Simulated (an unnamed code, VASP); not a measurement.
## TiS2 in VASP and in the unnamed code

```
CELL_PARAMETERS angstrom
3.35408 0.00000 0.00000
-1.67704 2.90472 0.00000
0.00000 0.00000 25.66000
ATOMIC_POSITIONS crystal
S 0.33333 0.66667 0.30529
S 0.66667 0.33333 0.41673
Ti 0.00000 0.00000 0.36082
```

Alike in both runs: task single point; functional PBE; k mesh 12 × 12 × 1; occupations gaussian, width 0.04 eV; no spin polarisation.

```csv
,VASP,unnamed code
version,VASP 6.6.1,unnamed code
potentials or method,"VASP PAW PBE potentials, release 64 (S, Ti_sv)","scalar-relativistic, plane waves, PAW"
plane-wave cutoff (eV),400,420
valence electrons in the cell,24,24
```

|  | VASP | unnamed code | unnamed code less VASP |
| --- | --- | --- | --- |
| gap on the k mesh at the Fermi level (eV) | none | none | - |
| rms of the force components (eV/Å) | 0.105 | 0.098 | -0.0069 |

A gap of «none» marks a metal or a gap that the smearing closes.

Time and hardware:

- unnamed code: 4.5 s of wall time on 2 threads of an Arm Neoverse V1, started by `dft run input.yaml --threads 2 --pin off --max-ram 5120MiB --backend cpu --events-out ev --progress --plain --runs-dir out`.

Each run was timed once on a shared host, so it is rough. A run may also have computed things that aren't shown. The unnamed code was a development build.
